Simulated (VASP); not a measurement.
# Sn3GeP (P4mm) in VASP: single point with PBE

Aim: the single point of Sn3GeP with PBE.

Program: VASP 6.6.1. These are calculated values, not measurements. Logs are shortened: lines on timing, memory, paths and dates and some standing lists are left out, and cuts for length are marked.

### 1 The cell of the first run

Symmetry: P4mm, No. 99, tetragonal system. Conventional cell: a = 5.005 Å, b = 5.005 Å, c = 6.190 Å, α = 90.00°, β = 90.00°, γ = 90.00°. Sn (site symmetry 2mm) has 2 P at 2.76 Å and 2 Ge at 2.87 Å and 6 Sn at 3.22 to 3.54 Å within 3.6 Å. Sn (site symmetry 4mm) has 2 Ge at 2.77 to 3.42 Å and 4 Sn at 3.22 Å and 4 P at 3.64 Å within 3.7 Å. Within 3.6 Å of Ge (site symmetry 4mm) lie 6 Sn at 2.77 to 3.42 Å. P (site symmetry 4mm) has 8 Sn at 2.76 to 3.64 Å within 3.7 Å.

The cell was generated, and may not be a known phase.

### 2 Single point, PBE

File INCAR:

```
SYSTEM = Sn3GeP
ALGO = Normal ; EDIFF = 1E-6
ENCUT = 500 ; GGA = PE
GGA_COMPAT = .FALSE. ; ISIF = 2
ISMEAR = 0 ; LASPH = .TRUE.
LCHARG = .FALSE. ; LREAL = .FALSE.
LWAVE = .FALSE. ; NBANDS = 38
NELM = 120 ; PREC = Accurate
SIGMA = 0.2
```

File KPOINTS:

```
k-points
0
G
  4 4 3
  0 0 0
```

File POSCAR:

```
Sn3GeP
1.0
    5.0054616968      0.0000000000      0.0000000000
    0.0000000000      5.0054616968      0.0000000000
    0.0000000000      0.0000000000      6.1903176557
Sn Ge P
3 1 1
Direct
    0.0000000000      0.5000000000      0.4129328340
    0.5000000000      0.0000000000      0.4129328340
    0.5000000000      0.5000000000      0.0850861950
    0.5000000000      0.5000000000      0.6383025372
    0.0000000000      0.0000000000      0.2233456198
```

Potentials or basis: VASP PAW PBE potentials, release 64 (Sn_d, Ge_d, P).

Started as:

```sh
cat potpaw_PBE.64/Sn_d/POTCAR potpaw_PBE.64/Ge_d/POTCAR potpaw_PBE.64/P/POTCAR > POTCAR
mpirun -np 1 vasp_std > vasp.out
```

OUTCAR:

```text
SYSTEM = Sn3GeP
   EDIFF = 1E-6
   ENCUT = 500
   GGA = PE
   ISIF = 2
   ISMEAR = 0
   LASPH = .TRUE.
   LREAL = .FALSE.
   NELM = 120
   PREC = Accurate

 ion  position               nearest neighbor table
   1  0.000  0.500  0.413-   5 2.76   5 2.76   4 2.87   4 2.87   3 3.22   3 3.22   2 3.54   2 3.54
                             2 3.54   2 3.54
   2  0.500  0.000  0.413-   5 2.76   5 2.76   4 2.87   4 2.87   3 3.22   3 3.22   1 3.54   1 3.54
                             1 3.54   1 3.54
   3  0.500  0.500  0.085-   4 2.77   2 3.22   1 3.22   2 3.22   1 3.22
   4  0.500  0.500  0.638-   3 2.77   2 2.87   1 2.87   2 2.87   1 2.87
   5  0.000  0.000  0.223-   1 2.76   2 2.76   1 2.76   2 2.76

  LATTYP: Found a simple tetragonal cell.
 ALAT       =     5.0054616968
 C/A-ratio  =     1.2367126213

  Lattice vectors:

 A1 = (   5.0054616968,   0.0000000000,   0.0000000000)
 A2 = (   0.0000000000,   5.0054616968,   0.0000000000)
 A3 = (   0.0000000000,   0.0000000000,   6.1903176557)

Analysis of symmetry for initial positions (statically):
=====================================================================
 Subroutine PRICEL returns:
 Original cell was already a primitive cell.

 Routine SETGRP: Setting up the symmetry group for a
 simple tetragonal supercell.

 Subroutine GETGRP returns: Found  8 space group operations
 (whereof  8 operations were pure point group operations)
 out of a pool of 16 trial point group operations.

The static configuration has the point symmetry C_4v.

Analysis of symmetry for dynamics (positions and initial velocities):
=====================================================================
 Subroutine PRICEL returns:
 Original cell was already a primitive cell.

 Routine SETGRP: Setting up the symmetry group for a
 simple tetragonal supercell.

 Subroutine GETGRP returns: Found  8 space group operations
 (whereof  8 operations were pure point group operations)
 out of a pool of 16 trial point group operations.

The dynamic configuration has the point symmetry C_4v.

 Subroutine INISYM returns: Found  8 space group operations
 (whereof  8 operations are pure point group operations),
 and found     1 'primitive' translations

[... 85 lines left out ...]
   ENCUT  =  500.0 eV  36.75 Ry    6.06 a.u.   9.13  9.13 11.29*2*pi/ulx,y,z
   NELM   =    120;   NELMIN=  2; NELMDL= -5     # of ELM steps
   EDIFF  = 0.1E-05   stopping-criterion for ELM
   LREAL  =      F    real-space projection
   EDIFFG = 0.1E-04   stopping-criterion for IOM
   NSW    =      0    number of steps for IOM
   IBRION =     -1    ionic relax: 0-MD 1-quasi-New 2-CG
   NFREE  =      0    steps in history (QN), initial steepest desc. (CG)
   ISIF   =      2    stress and relaxation
   ISYM   =      2    0-nonsym 1-usesym 2-fastsym
   POTIM  = 0.5000    time-step for ionic-motion
   TEBEG  =    0.0;   TEEND  =   0.0 temperature during run
   PSTRESS=    0.0 pullay stress
   NELECT =      61.0000    total number of electrons
   NUPDOWN=      -1.0000    fix difference up-down
   EMIN   =  10.00;   EMAX   =-10.00  energy-range for DOS
   EFERMI =   0.00;   METHOD = LEGACY
   ISMEAR =     0;   SIGMA  =   0.20  broadening in eV -4-tet -1-fermi 0-gaus
   EFERMI_NEDOS =   21; number of points for ismear=-14 and -15
   IALGO  =     38    algorithm
   IMIX   =      4    mixing-type and parameters
     AMIX     =   0.40;   BMIX     =  1.00
     AMIX_MAG =   1.60;   BMIX_MAG =  1.00
  volume/ion in A,a.u.               =      31.02       209.33
  Fermi-wavevector in a.u.,A,eV,Ry     =   1.199456  2.266643 19.574634  1.438695
  Thomas-Fermi vector in A             =   2.335318
   LORBIT       =      0    0 simple, 1 ext, 2 COOP (PROOUT), +10 PAW based schemes
   GGA     = PE    functional components
   LHFCALC =     F    Hartree Fock is set to
   AEXX    =    0.0000 exact exchange contribution
   IVDW    =     0    specifies the selected vdW correction
   LEPSILON=     F    determine dielectric tensor
   LRPA    =     F    only Hartree local field effects (RPA)
 non-spin polarized calculation
 Gauss-broadening in eV      SIGMA  =   0.20
  energy-cutoff  :      500.00
  volume of cell :      155.10
 maximum number of plane-waves:      3956
 NGX is ok and might be reduce to    40

 number of electron      60.9999999 magnetization

 Free energy of the ion-electron system (eV)
  ---------------------------------------------------
  ext. energy  EPLUGINS =         0.00000000
  ---------------------------------------------------
  free energy    TOTEN  =       -20.03837950 eV

  energy without entropy =      -19.99396912  energy(sigma->0) =      -20.01617431

 E-fermi :   4.7059     XC(G=0):  -8.8213

 val. band max:        4.6893079473   @ k =   0.5000   0.0000   0.3333
 cond. band min:       4.7062396222   @ k =   0.5000   0.2500   0.0000
 fundamental gap:      0.0169316749
 Fermi energy:         4.7059498259

 k-point     1 :       0.0000    0.0000    0.0000
  band No.  band energies     occupation
      1     -19.7074      2.00000
      2     -19.6996      2.00000
      3     -19.6996      2.00000
      4     -19.6937      2.00000
      5     -19.6832      2.00000
      6     -17.0104      2.00000
[... 481 lines left out ...]
     37       8.7549      0.00000
     38      10.0550      0.00000

------------------------ aborting loop because EDIFF is reached ----------------------------------------

  FORCE on cell =-STRESS in cart. coord.  units (eV):
  Direction    XX          YY          ZZ          XY          YZ          ZX
  --------------------------------------------------------------------------------------
  -------------------------------------------------------------------------------------
  Total        0.1195617      0.1195617      0.0813664      0.0000000      0.0000000      0.0000000
  in kB        1.2350982      1.2350982      0.8405327      0.0000000      0.0000000      0.0000000
  external PRESSURE =       1.1035764 kB  Pullay stress =       0.0000000 kB

 VOLUME and BASIS-vectors are now :
 -----------------------------------------------------------------------------
  energy-cutoff  :      500.00
  volume of cell :      155.10
      direct lattice vectors                 reciprocal lattice vectors
     5.005461697  0.000000000  0.000000000     0.199781771  0.000000000  0.000000000
     0.000000000  5.005461697  0.000000000     0.000000000  0.199781771  0.000000000
     0.000000000  0.000000000  6.190317656     0.000000000  0.000000000  0.161542599

 POSITION                                       TOTAL-FORCE (eV/Angst)
 -----------------------------------------------------------------------------------
      0.00000      2.50273      2.55619         0.000000     -0.000000     -0.011739
      2.50273      0.00000      2.55619        -0.000000      0.000000     -0.011739
      2.50273      2.50273      0.52671        -0.000000     -0.000000      0.016670
      2.50273      2.50273      3.95130        -0.000000      0.000000     -0.006307
      0.00000      0.00000      1.38258        -0.000000      0.000000      0.013115
 -----------------------------------------------------------------------------------
    total drift:                               -0.000000      0.000000     -0.001098

  FREE ENERGIE OF THE ION-ELECTRON SYSTEM (eV)
  ---------------------------------------------------
  free  energy   TOTEN  =       -20.0383794973 eV

  energy  without entropy=      -19.9939691221  energy(sigma->0) =      -20.01617431
```

OSZICAR:

```text
N       E                     dE             d eps       ncg     rms          rms(c)
DAV:   1     0.611837405551E+03    0.61184E+03   -0.29571E+04  1016   0.257E+03
DAV:   2     0.897324627007E+02   -0.52210E+03   -0.50920E+03   912   0.735E+02
DAV:   3    -0.135711900326E+02   -0.10330E+03   -0.10119E+03  1018   0.223E+02
DAV:   4    -0.203864518572E+02   -0.68153E+01   -0.67844E+01  1084   0.638E+01
DAV:   5    -0.205709500192E+02   -0.18450E+00   -0.18446E+00  1136   0.108E+01    0.484E+00
DAV:   6    -0.200537432024E+02    0.51721E+00   -0.12710E+00  1186   0.907E+00    0.276E+00
DAV:   7    -0.200399864805E+02    0.13757E-01   -0.41475E-01  1034   0.356E+00    0.142E+00
DAV:   8    -0.200362660429E+02    0.37204E-02   -0.38194E-02  1138   0.147E+00    0.487E-01
DAV:   9    -0.200372925714E+02   -0.10265E-02   -0.75387E-03  1168   0.512E-01    0.149E-01
DAV:  10    -0.200378566343E+02   -0.56406E-03   -0.11387E-03  1098   0.228E-01    0.920E-02
DAV:  11    -0.200383238107E+02   -0.46718E-03   -0.59488E-04  1190   0.108E-01    0.299E-02
DAV:  12    -0.200383578714E+02   -0.34061E-04   -0.41817E-05  1060   0.385E-02    0.127E-02
DAV:  13    -0.200383770129E+02   -0.19142E-04   -0.27525E-05   798   0.308E-02    0.638E-03
DAV:  14    -0.200383789667E+02   -0.19538E-05   -0.24895E-06   888   0.102E-02    0.163E-03
DAV:  15    -0.200383794973E+02   -0.53059E-06   -0.10585E-06   702   0.599E-03
   1 F= -.20038379E+02 E0= -.20016174E+02  d E =-.444104E-01
```

stdout:

```text
POSCAR found type information on POSCAR SnGeP
 POSCAR found :  3 types and       5 ions
 scaLAPACK will be used
 LDA part: xc-table for (Slater+PW92), standard interpolation
 POSCAR, INCAR and KPOINTS ok, starting setup
 FFT: planning ... GRIDC
 FFT: planning ... GRID_SOFT
 FFT: planning ... GRID
 WAVECAR not read
 entering main loop
```

Run time: 52 s. Hardware: 1 thread of Intel Xeon (Emerald Rapids), shared host; peak memory 0.29 GiB.

What came out:

```yaml
Free_energy: -20.0384 eV
Pressure: 0.1 GPa
Largest_force: 0.017 eV/Å
Band_gap_on_the_k_mesh: zero (an odd number of electrons rules out a gap without spin polarisation)
```

Forces in eV/Å, atoms in the order of the input:
```
Sn   0.000  0.000 -0.012
Sn   0.000  0.000 -0.012
Sn   0.000  0.000  0.017
Ge   0.000  0.000 -0.006
P    0.000  0.000  0.013
```

Levels at points of the mesh, in eV from the Fermi level:
```tsv
k point	band 26	band 27	band 28	band 29	band 30	band 31	band 32	band 33	band 34	band 35
(0.00, 0.00, 0.00)	-4.24	-4.24	-1.40	-0.97	-0.97	0.33	1.12	1.26	1.26	2.41
(0.50, 0.00, 0.00)	-3.09	-2.62	-2.50	-2.20	-0.98	-0.07	1.13	1.31	3.18	3.42
(0.50, 0.50, 0.00)	-3.95	-2.60	-2.60	-2.31	0.47	0.47	2.09	2.51	2.51	3.95
```

Caveat: spin-orbit coupling is left out, which moves the levels of the heavy elements.
